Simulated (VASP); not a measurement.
# Si11RuO24 (a cell with a defect) in VASP: further runs

Si11RuO24 (a cell with a defect) is run at these levels: PBE, LDA; tasks: single point.

Program: VASP 6.6.1. These are calculated values, not measurements. Logs are shortened: lines on timing, memory, paths and dates and some standing lists are left out, and cuts for length are marked.

### 1 The cell of the first run

The cell holds a defect, 36 atoms: a = 7.454 Å, b = 7.454 Å, c = 10.042 Å, α = 70.32°, β = 70.32°, γ = 71.37°.

### 2 Single point, PBE, collinear spin, ferromagnetic start

INCAR reads:

```
SYSTEM = Si11RuO24
  PREC = Accurate
  ENCUT = 520
  EDIFF = 1E-6
  ISMEAR = 0
  SIGMA = 0.01
  LREAL = Auto
  LASPH = .TRUE.
  NELM = 200
  ALGO = Normal
  ISIF = 2
  LWAVE = .FALSE.
  LCHARG = .FALSE.
  ISPIN = 2
  MAGMOM = 0 0 0 0 0 0 0 0 0 0 0 0 0 0 0 0 0 0 0 0 0 0 0 0 0 0 0 0 0 0 0 0 0 0 0 1
  LORBIT = 11
  NUPDOWN = 1.0
  LMAXMIX = 4
  GGA = PE
  NELECT = 201.0
  NBANDS = 129
  GGA_COMPAT = .FALSE.
```

KPOINTS reads:

```
Automatic mesh
0
Gamma
  1 1 1
  0.25 0.25 0.25
```

POSCAR reads:

```
Si11RuO24
1.0
   -2.5104095100      4.3481568300      5.5092742100
    5.0208190300      0.0000000000      5.5092742100
    5.0208190300      8.6963136500      0.0000000000
Si O Ru
11 24 1
Direct
    0.4042016212      0.9245718105      0.0350928632
    0.9236466611      0.4171937406      0.2703217246
    0.0026919163     -0.0075616866      0.2599537140
    0.5033685378      0.4964442062      0.0130489204
    0.0803461908      0.5681241050      0.4551518744
    0.5965361926      0.0648949111      0.2008073976
    0.3962625555      0.9535982046      0.5359022071
    0.9056494202      0.4297030825      0.7846998697
   -0.0013931390      0.0027662567      0.7633392330
    0.1121638508      0.5687715169      0.9375408359
    0.5978948704      0.0733549037      0.7054980541
    0.0598878187      0.4731978033      0.3390295294
    0.5643285315      0.9711611341      0.0887290988
    0.0749147857      0.7996783961      0.3860336513
    0.5585059912      0.3026268161      0.1433356565
    0.1818918139      0.0228097273      0.1143839302
    0.6891585199      0.5318302005      0.3352241395
    0.2943933609      0.4425736215      0.4965087120
    0.8173994258      0.9676375997      0.2223753380
    0.4287165437      0.6884167438      0.0777899651
    0.9373679033      0.1845150812      0.3245794856
    0.4396531800      0.0036411436      0.3601637823
    0.9584730542      0.5083109090      0.0969078993
    0.0776970570      0.4809184638      0.8222838158
    0.5575884544      1.0088618589      0.5805563022
    0.0757940626      0.8069047740      0.8819870965
    0.5949069505      0.3137345406      0.6463833413
    0.1723003296      0.0428296237      0.6117788586
    0.6920823674      0.5272220124      0.8747373722
    0.3334612039      0.4725337354      0.9563400104
    0.8188257862      0.9707235334      0.7218908725
    0.4223428619      0.7070065705      0.6054108311
    0.9313839647      0.1931615286      0.8278676426
    0.4362694860      0.0224215272      0.8588336972
    0.9169361362      0.5267425238      0.6094625495
    0.5002302649      0.5227612107      0.5038185958
```

Potentials or basis: VASP PAW PBE potentials, release 64 (Si, O, Ru_pv).

Started as:

```
> cat potpaw_PBE.64/Si/POTCAR potpaw_PBE.64/O/POTCAR potpaw_PBE.64/Ru_pv/POTCAR > POTCAR
> mpirun -np 1 vasp_std > vasp.out
```

OUTCAR:

```text
SYSTEM = Si11RuO24
   PREC = Accurate
   ENCUT = 520
   EDIFF = 1E-6
   ISMEAR = 0
   LREAL = Auto
   LASPH = .TRUE.
   NELM = 200
   ISIF = 2
   ISPIN = 2
   LORBIT = 11
   NUPDOWN = 1.0
   GGA = PE
   NELECT = 201.0

 ion  position               nearest neighbor table
   1  0.404  0.925  0.035-  16 1.63  20 1.63  13 1.63  34 1.64   3 3.09  11 3.10   4 3.10   6 3.11

   2  0.924  0.417  0.270-  23 1.60  21 1.61  12 1.62  17 1.69   3 3.06  10 3.12   5 3.13
   3  0.003  0.992  0.260-  16 1.62  19 1.63  21 1.64  14 1.64   2 3.06   1 3.09   5 3.10   6 3.12

   4  0.503  0.496  0.013-  29 1.62  20 1.63  30 1.63  15 1.64  10 3.09   1 3.10   8 3.11   6 3.12

   5  0.080  0.568  0.455-  35 1.62  12 1.62  14 1.62  18 1.68   8 3.06   3 3.10   2 3.13  36 3.22
[... 7 lines left out ...]
   9  0.999  0.003  0.763-  33 1.62  26 1.62  31 1.63  28 1.64   7 3.07  11 3.08   8 3.10  10 3.11

  10  0.112  0.569  0.938-  30 1.62  24 1.63  26 1.63  23 1.64   8 3.08   4 3.09   9 3.11   2 3.12

  11  0.598  0.073  0.705-  34 1.62  31 1.62  25 1.63  27 1.68   9 3.08   7 3.09   1 3.10
  12  0.060  0.473  0.339-   2 1.62   5 1.62
  13  0.564  0.971  0.089-   6 1.62   1 1.63
  14  0.075  0.800  0.386-   5 1.62   3 1.64
  15  0.559  0.303  0.143-   6 1.63   4 1.64
  16  0.182  0.023  0.114-   3 1.62   1 1.63
  17  0.689  0.532  0.335-   2 1.69  36 1.80
[... 16 lines left out ...]
  34  0.436  0.022  0.859-  11 1.62   1 1.64
  35  0.917  0.527  0.609-   5 1.62   8 1.65
  36  0.500  0.523  0.504-  17 1.80  32 1.82  18 1.85  27 1.86   7 3.16   5 3.22

  LATTYP: Found a base centered monoclinic cell.
 ALAT       =    12.1085520629
 B/A-ratio  =     0.7181959996
 C/A-ratio  =     0.8293013073
 COS(beta)  =    -0.4146506542

  Lattice vectors:

 A1 = (   2.5104095100,  -4.3481568300,  -5.5092742100)
 A2 = (  -5.0208190300,   0.0000000000,  -5.5092742100)
 A3 = (   5.0208190300,   8.6963136500,   0.0000000000)

Analysis of symmetry for initial positions (statically):
=====================================================================
 Subroutine PRICEL returns:
 Original cell was already a primitive cell.

 Routine SETGRP: Setting up the symmetry group for a
 base centered monoclinic supercell.

 Subroutine GETGRP returns: Found  1 space group operations
 (whereof  1 operations were pure point group operations)
 out of a pool of  4 trial point group operations.

The static configuration has the point symmetry C_1 .

Analysis of symmetry for dynamics (positions and initial velocities):
=====================================================================
 Subroutine PRICEL returns:
 Original cell was already a primitive cell.

 Routine SETGRP: Setting up the symmetry group for a
 base centered monoclinic supercell.

 Subroutine GETGRP returns: Found  1 space group operations
 (whereof  1 operations were pure point group operations)
 out of a pool of  4 trial point group operations.

The dynamic configuration has the point symmetry C_1 .

Analysis of structural, dynamic, and magnetic symmetry:
=====================================================================
 Subroutine PRICEL returns:
 Original cell was already a primitive cell.

 Routine SETGRP: Setting up the symmetry group for a
 base centered monoclinic supercell.

 Subroutine GETGRP returns: Found  1 space group operations
 (whereof  1 operations were pure point group operations)
 out of a pool of  4 trial point group operations.

The overall configuration has the point symmetry C_1 .

 Subroutine INISYM returns: Found  1 space group operations
 (whereof  1 operations are pure point group operations),
 and found     1 'primitive' translations

----------------------------------------------------------------------------------------

                                     Primitive cell

  volume of cell :     481.0987

  direct lattice vectors                    reciprocal lattice vectors
    -2.510409510  4.348156830  5.509274210    -0.099585346  0.057495626  0.090756056
     5.020819030  0.000000000  5.509274210     0.099585346 -0.057495626  0.090756056
     5.020819030  8.696313650  0.000000000     0.049792673  0.086243439 -0.045378028

  length of vectors
     7.453906764  7.453906764 10.041638055     0.146491126  0.146491126  0.109436770
[... 110 lines left out ...]
   dimension x,y,z NGX =    56 NGY =   56 NGZ =   80
   dimension x,y,z NGXF=   112 NGYF=  112 NGZF=  160
   ions per type =              11  24   1
   NGX,Y,Z   is equivalent  to a cutoff of  12.49, 12.49, 13.24 a.u.
   NGXF,Y,Z  is equivalent  to a cutoff of  24.98, 24.98, 26.49 a.u.
 SYSTEM =  Si11RuO24
   PREC   = accura    normal or accurate (medium, high low for compatibility)
   ISTART =      0    job   : 0-new  1-cont  2-samecut
   ICHARG =      2    charge: 1-file 2-atom 10-const
   ISPIN  =      2    spin polarized calculation?
   LNONCOLLINEAR =      F non collinear calculations
   LSORBIT =      F    spin-orbit coupling
   LASPH  =      T    aspherical Exc in radial PAW
   ENCUT  =  520.0 eV  38.22 Ry    6.18 a.u.  13.86 13.86 18.67*2*pi/ulx,y,z
   NELM   =    200;   NELMIN=  2; NELMDL= -5     # of ELM steps
   EDIFF  = 0.1E-05   stopping-criterion for ELM
   LREAL  =      T    real-space projection
   EDIFFG = 0.1E-04   stopping-criterion for IOM
   NSW    =      0    number of steps for IOM
   IBRION =     -1    ionic relax: 0-MD 1-quasi-New 2-CG
   NFREE  =      0    steps in history (QN), initial steepest desc. (CG)
   ISIF   =      2    stress and relaxation
   ISYM   =      2    0-nonsym 1-usesym 2-fastsym
   POTIM  = 0.5000    time-step for ionic-motion
   TEBEG  =    0.0;   TEEND  =   0.0 temperature during run
   PSTRESS=    0.0 pullay stress
   NELECT =     201.0000    total number of electrons
   NUPDOWN=       1.0000    fix difference up-down
   EMIN   =  10.00;   EMAX   =-10.00  energy-range for DOS
   EFERMI =   0.00;   METHOD = LEGACY
   ISMEAR =     0;   SIGMA  =   0.01  broadening in eV -4-tet -1-fermi 0-gaus
   EFERMI_NEDOS =   21; number of points for ismear=-14 and -15
   IALGO  =     38    algorithm
   IMIX   =      4    mixing-type and parameters
     AMIX     =   0.40;   BMIX     =  1.00
     AMIX_MAG =   1.60;   BMIX_MAG =  1.00
  volume/ion in A,a.u.               =      13.36        90.18
  Fermi-wavevector in a.u.,A,eV,Ry     =   1.223852  2.312744 20.378983  1.497813
  Thomas-Fermi vector in A             =   2.358948
   LORBIT       =     11    0 simple, 1 ext, 2 COOP (PROOUT), +10 PAW based schemes
   GGA     = PE    functional components
   LHFCALC =     F    Hartree Fock is set to
   AEXX    =    0.0000 exact exchange contribution
   IVDW    =     0    specifies the selected vdW correction
   LEPSILON=     F    determine dielectric tensor
   LRPA    =     F    only Hartree local field effects (RPA)
 spin polarized calculation
 Gauss-broadening in eV      SIGMA  =   0.01
  energy-cutoff  :      520.00
  volume of cell :      481.10
 maximum number of plane-waves:     12934
 NGX is ok and might be reduce to    56

 number of electron     201.0000014 magnetization       1.0000000

 Free energy of the ion-electron system (eV)
  ---------------------------------------------------
  ext. energy  EPLUGINS =         0.00000000
  ---------------------------------------------------
  free energy    TOTEN  =      -282.62415426 eV

  energy without entropy =     -282.62415426  energy(sigma->0) =     -282.62415426

 E-fermi :   2.2350     XC(G=0):  -8.9995

 val. band max:        2.1121180102   @ k =   0.2500   0.2500   0.2500
 cond. band min:       2.4629186893   @ k =   0.2500   0.2500   0.2500
 fundamental gap:      0.3508006791
 Fermi energy:         2.0337309480

 spin component 1

 k-point     1 :       0.2500    0.2500    0.2500
  band No.  band energies     occupation
      1     -43.3641      1.00000
      2     -42.7049      1.00000
      3     -42.3681      1.00000
      4     -18.3427      1.00000
      5     -18.1121      1.00000
      6     -17.8681      1.00000
[... 104 lines left out ...]
    111       9.5121      0.00000
    112       9.7153      0.00000
 Fermi energy:         2.2349502604

 spin component 2

 k-point     1 :       0.2500    0.2500    0.2500
  band No.  band energies     occupation
      1     -42.7278      1.00000
      2     -42.2895      1.00000
      3     -41.9446      1.00000
      4     -18.3234      1.00000
      5     -18.0848      1.00000
      6     -17.8551      1.00000
[... 104 lines left out ...]
    111       9.5230      0.00000
    112       9.7270      0.00000
 [bands above 112 left out]

------------------------ aborting loop because EDIFF is reached ----------------------------------------

  FORCE on cell =-STRESS in cart. coord.  units (eV):
  Direction    XX          YY          ZZ          XY          YZ          ZX
  --------------------------------------------------------------------------------------
  -------------------------------------------------------------------------------------
  Total       -4.2246990    -10.2349895     -7.0941342      1.0845518      1.7425477     -1.7205368
  in kB      -14.0692908    -34.0850421    -23.6252186      3.6118254      5.8031141     -5.7298125
  external PRESSURE =     -23.9265172 kB  Pullay stress =       0.0000000 kB

 VOLUME and BASIS-vectors are now :
 -----------------------------------------------------------------------------
  energy-cutoff  :      520.00
  volume of cell :      481.10
      direct lattice vectors                 reciprocal lattice vectors
    -2.510409510  4.348156830  5.509274210    -0.099585346  0.057495626  0.090756056
     5.020819030  0.000000000  5.509274210     0.099585346 -0.057495626  0.090756056
     5.020819030  8.696313650  0.000000000     0.049792673  0.086243439 -0.045378028

 POSITION                                       TOTAL-FORCE (eV/Angst)
 -----------------------------------------------------------------------------------
      3.80359      2.06271      7.32058         0.011353     -0.017265      0.002407
      1.13316      6.36696      7.38706         0.020131     -0.003446     -0.002302
      6.28128      2.27234      5.48245         0.008602      0.020744      0.000181
      1.29441      2.30220      5.50824         0.008529      0.017970     -0.000471
      4.93598      4.30750      3.57260        -0.019952     -0.011826      0.005855
     -0.16351      4.34012      3.64401        -0.009267      0.007017     -0.015636
[... 28 lines left out ...]
      3.40279      9.28706      7.95362         0.001565      0.015603     -0.009945
      3.89849      6.55644      5.63594        -0.011455     -0.011867     -0.027677
 -----------------------------------------------------------------------------------
    total drift:                                0.011781      0.005501     -0.003898

  FREE ENERGIE OF THE ION-ELECTRON SYSTEM (eV)
  ---------------------------------------------------
  free  energy   TOTEN  =      -282.6241542550 eV

  energy  without entropy=     -282.6241542550  energy(sigma->0) =     -282.62415426

 total charge

# of ion       s       p       d       tot
------------------------------------------
    1        0.633   0.965   0.000   1.599
    2        0.639   0.971   0.000   1.610
    3        0.634   0.965   0.000   1.599
    4        0.634   0.967   0.000   1.601
    5        0.642   0.967   0.000   1.609
    6        0.632   0.960   0.000   1.592
[... 28 lines left out ...]
   35        1.549   3.667   0.000   5.216
   36        0.401   6.363   5.820  12.584
--------------------------------------------------
tot         44.630 104.518   5.820 154.968

 magnetization (x)

# of ion       s       p       d       tot
------------------------------------------
    1       -0.000   0.000   0.000   0.000
    2        0.002   0.004   0.000   0.005
    3        0.000   0.000   0.000   0.000
    4       -0.000  -0.000   0.000  -0.000
    5        0.000   0.000   0.000   0.000
    6        0.000   0.000   0.000   0.000
[... 28 lines left out ...]
   35        0.000   0.002   0.000   0.002
   36        0.004   0.000   0.590   0.594
--------------------------------------------------
tot          0.014   0.304   0.590   0.907
```

It took 8 min on 1 thread of Oxide Virtual Turin-like, shared host; peak memory 0.72 GiB.

What came out:

* Free energy: -282.6242 eV
* Largest force: 0.060 eV/Å
* Net moment: 1.00 μB per cell
* Site moments: Si +0.00, +0.01, -0.00 (each value once); O +0.01, +0.00, -0.00, +0.06, +0.03, +0.11, +0.09 (each value once); Ru +0.59 μB
* Valence electrons inside the program's atomic spheres: Si 1.60, 1.61, 1.59 (each value once); O 5.23, 5.22, 5.07, 5.06, 5.05, 5.24 (each value once); Ru 12.58

Forces in eV/Å, atoms in the order of the input:
```
Si   0.011 -0.017  0.002
Si   0.020 -0.003 -0.002
Si   0.009  0.021  0.000
Si   0.009  0.018  0.000
Si  -0.020 -0.012  0.006
Si  -0.009  0.007 -0.016
Si   0.001 -0.024  0.019
Si   0.004 -0.013  0.004
Si  -0.003  0.001 -0.006
Si   0.001  0.003 -0.004
Si  -0.028 -0.011 -0.014
O    0.018  0.002  0.000
O    0.008 -0.008 -0.004
O    0.002 -0.015  0.002
O   -0.009 -0.009  0.003
O   -0.009  0.008  0.006
O   -0.050 -0.002  0.017
O   -0.009 -0.005 -0.008
O    0.016  0.004  0.006
O   -0.004 -0.011  0.004
O   -0.009 -0.009 -0.005
O   -0.008 -0.002  0.014
O   -0.019 -0.012  0.024
O    0.005 -0.010 -0.007
O    0.006  0.007 -0.004
O   -0.010 -0.001 -0.007
O   -0.001  0.023  0.006
O    0.020  0.012 -0.018
O    0.004  0.011 -0.014
O    0.010  0.002  0.002
O    0.004  0.015  0.013
O    0.053  0.026  0.010
O   -0.002 -0.012  0.012
O   -0.001  0.014  0.000
O    0.002  0.016 -0.010
Ru  -0.011 -0.012 -0.028
```

Caveat: the k points lie up to 0.92 Å⁻¹ apart, too coarse for converged energies, forces and pressures; the cell carries a net charge on a neutralising background, which shifts energy and pressure; the cell is charged against a uniform background, so pressure and absolute levels hang on convention; the total moment is fixed, so each spin has its own Fermi level and the state may be an excited one.

(Part 1 of 2 ends here.)
